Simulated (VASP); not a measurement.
# NaH (Cmcm) in VASP: relaxation of cell and atoms with PBEsol

Aim: the relaxation of cell and atoms of NaH with PBEsol.

Everything below comes from runs of VASP 6.6.1. Logs are shortened: lines on timing, memory, paths and dates and some standing lists are left out, and cuts for length are marked.

### 1 The cell of the first run

It takes space group Cmcm (No. 63, orthorhombic). The conventional cell has a = 3.252 Å, b = 9.307 Å, c = 3.592 Å, α = 90.00°, β = 90.00°, γ = 90.00°. Na (site symmetry m2m) has 7 H at 2.26 to 2.89 Å and 2 Na at 2.77 Å within 3.0 Å. H (site symmetry m2m) has 7 Na at 2.26 to 2.89 Å within 3.0 Å.

### 2 Relaxation of cell and atoms, PBEsol

INCAR reads:

```
SYSTEM = NaH
PREC = Accurate
ENCUT = 1130
EDIFF = 1E-7
ISMEAR = -1
SIGMA = 0.03
LREAL = .False.
LASPH = .True.
NELM = 120
ALGO = Normal
ISIF = 3
LWAVE = .False.
LCHARG = .False.
GGA = PS
IBRION = 2
NSW = 100
EDIFFG = -0.01
GGA_COMPAT = .False.
NELMIN = 4
```

KPOINTS reads:

```
Automatic mesh
0
Gamma
  8 8 6
  0 0 0
```

POSCAR reads:

```
NaH
1.0
    1.6262494900     -4.6533189300      0.0000000000
    1.6262494900      4.6533189300      0.0000000000
    0.0000000000      0.0000000000      3.5918778100
Na H
2 2
Direct
    0.3868549800      0.6131450200      0.7500000000
    0.6131450200      0.3868549800      0.2500000000
    0.8565043900      0.1434956100      0.2500000000
    0.1434956100      0.8565043900      0.7500000000
```

Potentials or basis: VASP PAW PBE potentials, release 64 (Na_sv, H).

Run with:

```console
cat potpaw_PBE.64/Na_sv/POTCAR potpaw_PBE.64/H/POTCAR > POTCAR
mpirun -np 1 vasp_std > vasp.out
```

OUTCAR:

```text
SYSTEM = NaH
   PREC = Accurate
   ENCUT = 1130
   EDIFF = 1E-7
   ISMEAR = -1
   LREAL = .False.
   LASPH = .True.
   NELM = 120
   ISIF = 3
   GGA = PS
   IBRION = 2
   NSW = 100
   EDIFFG = -0.01
   NELMIN = 4

 ion  position               nearest neighbor table
   1  0.387  0.613  0.750-
   2  0.613  0.387  0.250-
   3  0.857  0.143  0.250-
   4  0.143  0.857  0.750-

  LATTYP: Found a base centered orthorhombic cell.
 ALAT       =     3.2524989800
 B/A-ratio  =     2.8613807159
 C/A-ratio  =     1.1043440235

  Lattice vectors:

 A1 = (   1.6262494900,  -4.6533189300,   0.0000000000)
 A2 = (   1.6262494900,   4.6533189300,   0.0000000000)
 A3 = (   0.0000000000,   0.0000000000,   3.5918778100)

Analysis of symmetry for initial positions (statically):
=====================================================================
 Subroutine PRICEL returns:
 Original cell was already a primitive cell.

 Routine SETGRP: Setting up the symmetry group for a
 base centered orthorhombic supercell.

 Subroutine GETGRP returns: Found  8 space group operations
 (whereof  4 operations were pure point group operations)
 out of a pool of  8 trial point group operations.

The static configuration has the point symmetry C_2h.
 The point group associated with its full space group is D_2h.

Analysis of symmetry for dynamics (positions and initial velocities):
=====================================================================
 Subroutine PRICEL returns:
 Original cell was already a primitive cell.

 Routine SETGRP: Setting up the symmetry group for a
 base centered orthorhombic supercell.

 Subroutine GETGRP returns: Found  8 space group operations
 (whereof  4 operations were pure point group operations)
 out of a pool of  8 trial point group operations.

The dynamic configuration has the point symmetry C_2h.
 The point group associated with its full space group is D_2h.

 Subroutine INISYM returns: Found  8 space group operations
 (whereof  4 operations are pure point group operations),
 and found     1 'primitive' translations

----------------------------------------------------------------------------------------

                                     Primitive cell

  volume of cell :      54.3628

  direct lattice vectors                    reciprocal lattice vectors
     1.626249490 -4.653318930  0.000000000     0.307455900 -0.107450189  0.000000000
     1.626249490  4.653318930  0.000000000     0.307455900  0.107450189  0.000000000
[... 126 lines left out ...]

--------------------------------------- Ionic step        1  -------------------------------------------

 number of electron      20.0000002 magnetization

 Free energy of the ion-electron system (eV)
  ---------------------------------------------------
  ext. energy  EPLUGINS =         0.00000000
  ---------------------------------------------------
  free energy    TOTEN  =        -9.66500866 eV

  energy without entropy =       -9.66500866  energy(sigma->0) =       -9.66500866

------------------------ aborting loop because EDIFF is reached ----------------------------------------

  FORCE on cell =-STRESS in cart. coord.  units (eV):
  Direction    XX          YY          ZZ          XY          YZ          ZX
  --------------------------------------------------------------------------------------
  -------------------------------------------------------------------------------------
  Total       -1.2209295      0.6494413      0.1089205      0.0000000      0.0000000      0.0000000
  in kB      -35.9831859     19.1403078      3.2101020      0.0000000      0.0000000      0.0000000
  external PRESSURE =      -4.5442587 kB  Pullay stress =       0.0000000 kB
[... 95 lines left out ...]
  FREE ENERGIE OF THE ION-ELECTRON SYSTEM (eV)
  ---------------------------------------------------
  free  energy   TOTEN  =        -9.8502954180 eV

  energy  without entropy=       -9.8502954180  energy(sigma->0) =       -9.85029542

[... ionic steps 4 to 8 ...]

--------------------------------------- Ionic step        9  -------------------------------------------

 number of electron      19.9999994 magnetization

------------------------ aborting loop because EDIFF is reached ----------------------------------------
[... 71 lines left out ...]
--------------------------------------- Ionic step       11  -------------------------------------------

 number of electron      19.9999998 magnetization

 Free energy of the ion-electron system (eV)
  ---------------------------------------------------
  ext. energy  EPLUGINS =         0.00000000
  ---------------------------------------------------
  free energy    TOTEN  =        -9.91026450 eV

  energy without entropy =       -9.91026450  energy(sigma->0) =       -9.91026450

 E-fermi :   0.2781     XC(G=0):  -7.8266

 val. band max:       -0.4482091258   @ k =   0.2500   0.1250   0.3333
 cond. band min:       2.6378614203   @ k =   0.2500   0.2500   0.0000
 fundamental gap:      3.0860705461
 Fermi energy:         0.2781212885

 k-point     1 :       0.0000    0.0000    0.0000
  band No.  band energies     occupation
      1     -50.8077      2.00000
      2     -50.7978      2.00000
      3     -22.9844      2.00000
      4     -22.8826      2.00000
      5     -22.8677      2.00000
      6     -22.8458      2.00000
      7     -22.8341      2.00000
      8     -22.8339      2.00000
      9      -4.4274      2.00000
     10      -1.2330      2.00000
     11       2.8790      0.00000
     12       9.1446      0.00000
     13       9.7617      0.00000
     14       9.9082      0.00000
[... 377 lines left out ...]
      1     -50.8025      2.00000
      2     -50.7961      2.00000
      3     -22.9637      2.00000
      4     -22.9065      2.00000
      5     -22.8817      2.00000
      6     -22.8791      2.00000
      7     -22.8679      2.00000
      8     -22.8463      2.00000
      9      -3.2512      2.00000
     10      -0.8525      2.00000
     11       4.1101      0.00000
     12       5.9247      0.00000
     13       6.9404      0.00000
     14       8.1844      0.00000

 [... further k-points ...]

------------------------ aborting loop because EDIFF is reached ----------------------------------------

  FORCE on cell =-STRESS in cart. coord.  units (eV):
  Direction    XX          YY          ZZ          XY          YZ          ZX
  --------------------------------------------------------------------------------------
  -------------------------------------------------------------------------------------
  Total       -0.0004650      0.0149750     -0.0044855      0.0000000      0.0000000      0.0000000
  in kB       -0.0131947      0.4248951     -0.1272706      0.0000000      0.0000000      0.0000000
  external PRESSURE =       0.0948099 kB  Pullay stress =       0.0000000 kB
[... 19 lines left out ...]
  FREE ENERGIE OF THE ION-ELECTRON SYSTEM (eV)
  ---------------------------------------------------
  free  energy   TOTEN  =        -9.9102644959 eV

  energy  without entropy=       -9.9102644959  energy(sigma->0) =       -9.91026450

 reached required accuracy - stopping structural energy minimisation
```

CONTCAR:

```text
NaH
   1.00000000000000
     1.5925370826259395   -5.2142073438072876   -0.0000000000000000
     1.5925370826259395    5.2142073438072876    0.0000000000000000
     0.0000000000000000    0.0000000000000000    3.4000598032039431
  Na              H
     2     2
Direct
     0.3643708433452520    0.6356291566547480    0.7500000000000000
     0.6356291566547480    0.3643708433452519    0.2500000000000000
     0.8658682980042948    0.1341317019957053    0.2500000000000000
     0.1341317019957053    0.8658682980042948    0.7500000000000000

  0.00000000E+00  0.00000000E+00  0.00000000E+00
  0.00000000E+00  0.00000000E+00  0.00000000E+00
  0.00000000E+00  0.00000000E+00  0.00000000E+00
  0.00000000E+00  0.00000000E+00  0.00000000E+00
```

Run time: 16 min. Hardware: 1 thread of AMD EPYC 9R45 (Zen 5), shared host; peak memory 0.42 GiB.

Results:

| Item | Value |
| --- | --- |
| Free energy | -9.9103 eV |
| Relaxed volume | 14.12 Å³/atom |
| Relaxed cell | a = 5.452 Å, b = 5.452 Å, c = 3.400 Å, α = 90.00°, β = 90.00°, γ = 146.03° |
| Space group after relaxing (to 0.1 Å) | Cmcm (No. 63) |
| Energy gained by relaxing | 61.3 meV/atom |
| Ionic steps | 11 |
| Pressure after relaxing | 0.0 GPa |
| Largest force after relaxing | 0.005 eV/Å |
| Band gap on the k mesh | 3.09 eV (least direct gap 3.61 eV) |

Forces in eV/Å, atoms in the order of the input:
```
Na   0.000  0.005  0.000
Na   0.000 -0.005  0.000
H    0.000  0.002  0.000
H    0.000 -0.002  0.000
```

The path:
```
step  energy change (eV)  largest force (eV/Å)  pressure (GPa)  volume (Å³)
   1              0.0000                0.6696           -0.45        54.36
   2             -0.0778                0.5237           -0.28        54.05
   3             -0.1853                0.2159            0.33        53.22
   4             -0.1926                0.1490            0.60        52.90
   5             -0.2136                0.0785            0.41        53.45
   6             -0.2323                0.0723            0.04        54.61
   7             -0.2357                0.0663            0.06        54.73
   8             -0.2399                0.0604            0.17        55.06
   9             -0.2423                0.0501            0.05        55.59
  10             -0.2439                0.0340           -0.11        56.46
  11             -0.2453                0.0052            0.01        56.47
```

Final structure:
```
CELL_PARAMETERS angstrom
1.59254 -5.21421 0.00000
1.59254 5.21421 0.00000
0.00000 0.00000 3.40006
ATOMIC_POSITIONS crystal
Na 0.36437 0.63563 0.75000
Na 0.63563 0.36437 0.25000
H 0.86587 0.13413 0.25000
H 0.13413 0.86587 0.75000
```

Caveat: the PAW data sets were made with another functional, which shifts forces and pressure a little. A k mesh can miss the band edges.
